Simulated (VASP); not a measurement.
# YSb (Fm-3m) in VASP: further runs, part 2 of 2

VASP 6.6.1. Earlier steps stand in the parts before.

## 3. Single point, LDA

This run uses another cell than the first one, of 29.65 Å³/atom.

Contents of INCAR:

```
PREC     = Accurate       # precision mode
ENCUT    = 500            # plane-wave cutoff, eV
EDIFF    = 1E-6           # SCF threshold, eV
ISMEAR   = -1             # smearing method
SIGMA    = 0.05           # smearing width, eV
LREAL    = False          # projectors in reciprocal space
LASPH    = True           # aspherical terms in the spheres
NELM     = 120            # most SCF steps
ALGO     = Normal         # electronic algorithm
ISIF     = 2              # what is computed and relaxed
LWAVE    = False          # write WAVECAR
LCHARG   = False          # write CHGCAR
NBANDS   = 15             # bands
GGA_COMPAT= False
```

Contents of KPOINTS:

```
Automatic mesh
0
Gamma
  8 8 8
```

Contents of POSCAR:

```
YSb
1.0
    0.0000000000      3.0950000000      3.0950000000
    3.0950000000      0.0000000000      3.0950000000
    3.0950000000      3.0950000000      0.0000000000
Y Sb
1 1
Direct
    0.5000000000      0.5000000000      0.5000000000
    0.0000000000      0.0000000000      0.0000000000
```

Potentials or basis: VASP PAW LDA potentials, release 64 (Y_sv, Sb).

On the command line:

```bash
$ cat potpaw_LDA.64/Y_sv/POTCAR potpaw_LDA.64/Sb/POTCAR > POTCAR
$ mpirun -np 1 vasp_std > vasp.out
```

OUTCAR:

```text
PREC = Accurate
   ENCUT = 500
   EDIFF = 1E-6
   ISMEAR = -1
   LREAL = False
   LASPH = True
   NELM = 120
   ISIF = 2

 ion  position               nearest neighbor table
   1  0.500  0.500  0.500-   2 3.10   2 3.10   2 3.10   2 3.10   2 3.10   2 3.10
   2  0.000  0.000  0.000-   1 3.10   1 3.10   1 3.10   1 3.10   1 3.10   1 3.10

  LATTYP: Found a face centered cubic cell.
 ALAT       =     6.1900000000

  Lattice vectors:

 A1 = (   0.0000000000,   3.0950000000,   3.0950000000)
 A2 = (   3.0950000000,   0.0000000000,   3.0950000000)
 A3 = (   3.0950000000,   3.0950000000,   0.0000000000)

Analysis of symmetry for initial positions (statically):
=====================================================================
 Subroutine PRICEL returns:
 Original cell was already a primitive cell.

 Routine SETGRP: Setting up the symmetry group for a
 face centered cubic supercell.

 Subroutine GETGRP returns: Found 48 space group operations
 (whereof 48 operations were pure point group operations)
 out of a pool of 48 trial point group operations.

The static configuration has the point symmetry O_h .

Analysis of symmetry for dynamics (positions and initial velocities):
=====================================================================
 Subroutine PRICEL returns:
 Original cell was already a primitive cell.

 Routine SETGRP: Setting up the symmetry group for a
 face centered cubic supercell.

 Subroutine GETGRP returns: Found 48 space group operations
 (whereof 48 operations were pure point group operations)
 out of a pool of 48 trial point group operations.

The dynamic configuration has the point symmetry O_h .

 Subroutine INISYM returns: Found 48 space group operations
 (whereof 48 operations are pure point group operations),
 and found     1 'primitive' translations

----------------------------------------------------------------------------------------

                                     Primitive cell

  volume of cell :      59.2942
[... 117 lines left out ...]
   IVDW    =     0    specifies the selected vdW correction
   LEPSILON=     F    determine dielectric tensor
   LRPA    =     F    only Hartree local field effects (RPA)
 non-spin polarized calculation
  energy-cutoff  :      500.00
  volume of cell :       59.29
 maximum number of plane-waves:      1540
   NGX = 15   NGY = 15   NGZ = 15

 number of electron      15.9999999 magnetization

 Free energy of the ion-electron system (eV)
  ---------------------------------------------------
  ext. energy  EPLUGINS =         0.00000000
  ---------------------------------------------------
  free energy    TOTEN  =       -14.18813187 eV

  energy without entropy =      -14.18547303  energy(sigma->0) =      -14.18680245

 E-fermi :   4.9570     XC(G=0):  -9.8735

 val. band max:        4.9439038145   @ k =   0.1250   0.1250   0.0000
 cond. band min:       5.1282934811   @ k =   0.2500   0.2500   0.0000
 fundamental gap:      0.1843896666
 Fermi energy:         4.9569945626

 k-point     1 :       0.0000    0.0000    0.0000
  band No.  band energies     occupation
      1     -37.6791      2.00000
      2     -17.7642      2.00000
      3     -17.7642      2.00000
      4     -17.7642      2.00000
      5      -4.8866      2.00000
      6       5.7178      0.00000
      7       5.7178      0.00000
      8       5.7178      0.00000
      9       6.0162      0.00000
     10       6.0162      0.00000
     11       6.0162      0.00000
     12       6.6476      0.00000
     13       6.6476      0.00000
     14       8.7972      0.00000
[... 401 lines left out ...]
      2     -17.8501      2.00000
      3     -17.7956      2.00000
      4     -17.7783      2.00000
      5      -3.4804      2.00000
      6       1.3699      2.00000
      7       2.8702      2.00000
      8       3.2979      2.00000
      9       7.2411      0.00000
     10       7.3017      0.00000
     11       8.0537      0.00000
     12       9.3679      0.00000
     13       9.5220      0.00000
     14      10.6153      0.00000
     15      12.9817      0.00000

 [... further k-points ...]

------------------------ aborting loop because EDIFF is reached ----------------------------------------

  FORCE on cell =-STRESS in cart. coord.  units (eV):
  Direction    XX          YY          ZZ          XY          YZ          ZX
  --------------------------------------------------------------------------------------
  -------------------------------------------------------------------------------------
  Total       -1.3864330     -1.3864330     -1.3864330      0.0000000      0.0000000     -0.0000000
  in kB      -37.4625659    -37.4625659    -37.4625659      0.0000000      0.0000000     -0.0000000
  external PRESSURE =     -37.4625659 kB  Pullay stress =       0.0000000 kB

 VOLUME and BASIS-vectors are now :
 -----------------------------------------------------------------------------
  energy-cutoff  :      500.00
  volume of cell :       59.29
      direct lattice vectors                 reciprocal lattice vectors
     0.000000000  3.095000000  3.095000000    -0.161550889  0.161550889  0.161550889
     3.095000000  0.000000000  3.095000000     0.161550889 -0.161550889  0.161550889
     3.095000000  3.095000000  0.000000000     0.161550889  0.161550889 -0.161550889

 POSITION                                       TOTAL-FORCE (eV/Angst)
 -----------------------------------------------------------------------------------
      3.09500      3.09500      3.09500         0.000000     -0.000000      0.000000
      0.00000      0.00000      0.00000        -0.000000      0.000000     -0.000000
 -----------------------------------------------------------------------------------
    total drift:                               -0.000000     -0.000000      0.000000

  FREE ENERGIE OF THE ION-ELECTRON SYSTEM (eV)
  ---------------------------------------------------
  free  energy   TOTEN  =       -14.1881318712 eV

  energy  without entropy=      -14.1854730331  energy(sigma->0) =      -14.18680245
```

stdout:

```text
POSCAR found type information on POSCAR Y Sb
 POSCAR found :  2 types and       2 ions
 scaLAPACK will be used
 LDA part: xc-table for (Slater(with rela. corr.)+CA(PZ))
 , standard interpolation
 POSCAR, INCAR and KPOINTS ok, starting setup
 FFT: planning ... GRIDC
 FFT: planning ... GRID_SOFT
 FFT: planning ... GRID
 WAVECAR not read
 entering main loop
```

Wall time 20 s (1 thread of Intel Xeon (Emerald Rapids), shared host); peak memory 0.18 GiB.

Results:

- Free energy: -14.1881 eV
- Pressure: -3.7 GPa
- Band gap on the k mesh: zero (bands 8 and 9 overlap by 1.21 eV)

Levels at points of the mesh, in eV from the Fermi level:
```csv
k point,band 5,band 6,band 7,band 8,band 9,band 10,band 11,band 12
"(0.00, 0.00, 0.00)",-9.84,0.76,0.76,0.76,1.06,1.06,1.06,1.69
"(0.50, 0.00, 0.00)",-8.39,-4.17,-1.76,-1.76,2.83,2.83,3.07,3.40
"(0.50, 0.50, 0.00)",-8.70,-2.83,-0.70,-0.70,-0.45,2.51,2.82,3.47
```

Caveat: the cell stands under tension; spin-orbit coupling is left out, which moves the levels of the heavy elements.

The gap in the log of VASP goes by the Fermi energy; the results here count the filled bands.